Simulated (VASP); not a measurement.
Write the native input for VASP 6.6.1 that does the following.

```
Task                   : single point
Functional             : PBE
Potentials or basis    : VASP PAW PBE potentials, release 64 (Ti_sv, N, Al)
Cutoff                 : 520 eV
k mesh                 : 2 × 2 × 2
Occupations            : methfessel-paxton, width 0.1 eV
Spin                   : no spin polarisation
Dipole correction      : no
Further INCAR settings : LREAL = Auto; ALGO = Normal; EDIFF = 1e-06; NBANDS = 154
```

The structure of Ti16AlN14 (a cell with a defect) lies in POSCAR:

```
Ti16AlN14
1.0
   -4.2465873400      4.2465873400      4.2465873400
    4.2465873400     -4.2465873400      4.2465873400
    4.2465873400      4.2465873400     -4.2465873400
Ti N Al
16 14 1
Direct
   -0.0095708500     -0.0103757200     -0.0129744100
    0.0172049100      0.2732775100      0.7629203200
   -0.0081697600      0.4901582600      0.4875567300
    0.0171988500      0.7655322100      0.2706787000
    0.2531924300      0.0009107400      0.7339359600
    0.2608510100      0.2600920700      0.5074642700
    0.2608521500      0.5100687400      0.2575052800
    0.2531768500      0.7365179400     -0.0016978700
    0.5122861300      0.0200341400      0.5006725200
    0.4521500900      0.1870731000      0.1844917500
    0.5122909400      0.5032658000      0.0174574900
    0.4822574200      0.7418961200      0.7393028000
    0.7501091800      0.0034766900      0.2446011500
    0.7501214500      0.2472111600      0.0008790100
    0.7750338200      0.5088870900      0.8204893000
    0.7750453500      0.8230904600      0.5062918300
    0.0175312000      0.0146733200      0.4950987700
    0.0175234600      0.4976915700      0.0120711800
   -0.0803050400      0.7098381100      0.7072500200
    0.2435822600     -0.0052067600      0.2406380300
    0.2435798400      0.2432326900     -0.0078035000
    0.2526742400      0.5008942000      0.7494698500
    0.2526722800      0.7520745000      0.4983012500
    0.5141840900     -0.0045290200     -0.0071305300
    0.5022677100      0.2450162000      0.7502796700
    0.5022718400      0.7528785500      0.2424154400
    0.7547936300      0.0118822400      0.7520231200
    0.7513901200      0.2537732500      0.4957562800
    0.7513861500      0.4983627500      0.2511886500
    0.7547979600      0.7546202100      0.0092911000
    0.5881950000      0.5067645800      0.5041645600
```

The input as run:

INCAR

```
SYSTEM = Ti16AlN14
PREC = Accurate
ENCUT = 520
EDIFF = 1E-6
ISMEAR = 1
SIGMA = 0.1
LREAL = Auto
LASPH = .True.
NELM = 120
ALGO = Normal
ISIF = 2
LWAVE = .False.
LCHARG = .True.
GGA = PE
LELF = .True.
LVHAR = .True.
NBANDS = 154
GGA_COMPAT = .False.
```

KPOINTS

```
Automatic mesh
0
Gamma
  2 2 2
  0 0 0
```

Potentials or basis: VASP PAW PBE potentials, release 64 (Ti_sv, N, Al).

Command:

```bash
$ cat potpaw_PBE.64/Ti_sv/POTCAR potpaw_PBE.64/N/POTCAR potpaw_PBE.64/Al/POTCAR > POTCAR
$ mpirun -np 1 vasp_std > vasp.out
```

Results of the run:

| Item | Value |
| --- | --- |
| Pressure | 14.4 GPa |
| Largest force | 1.598 eV/Å |
| Band gap on the k mesh | zero (an odd number of electrons rules out a gap without spin polarisation) |

Caveat: the k points lie up to 0.52 Å⁻¹ apart, too coarse for converged energies and pressures of a metal.

Run time: 38 min on 1 thread of Intel Xeon 8259CL (shared host), peak memory 0.58 GiB.
